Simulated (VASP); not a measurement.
Here is a VASP 6.6.1 calculation.

Contents of INCAR:

```
SYSTEM = InP
PREC = Accurate ; ENCUT = 500
EDIFF = 1E-6 ; ISMEAR = 0
SIGMA = 0.01 ; LREAL = .False.
LASPH = .True. ; NELM = 200
ALGO = Normal ; ISIF = 2
LWAVE = .False. ; LCHARG = .False.
LNONCOLLINEAR = .True. ; MAGMOM = 0 0 0 0 0 0
LORBIT = 11 ; LSORBIT = .True.
GGA_COMPAT = .False. ; LORBMOM = .True.
GGA = PS ; NBANDS = 30
```

KPOINTS

```
regular mesh
0
Gamma
  9 9 9
  0 0 0
```

The input POSCAR:

```
InP
1.0
    0.0479682412      2.9739877622      2.9739877622
    2.9739877622      0.0479682412      2.9739877622
    2.9739877622      2.9739877622      0.0479682412
In P
1 1
Direct
    0.0012925467      0.0012925467      0.0012925467
    0.2487074533      0.2487074533      0.2487074533
```

Potentials or basis: VASP PAW PBE potentials, release 64 (In_d, P).

Run with:

```sh
$ cat potpaw_PBE.64/In_d/POTCAR potpaw_PBE.64/P/POTCAR > POTCAR
$ mpirun -np 1 vasp_ncl > vasp.out
```

(1) Estimate the net moment.

(2) What does it give for the pressure?

Answers

(1) 0.00 μB per cell.

(2) -0.8 GPa.

Caveat: the PAW data sets were made with another functional, which shifts forces and pressure a little.

Timing: the PBEsol single point with spin-orbit coupling behind this (2 atoms in its input) took 14 min of wall time on one MPI rank of virtual AMD Turin. The host was shared, so the time is rough.
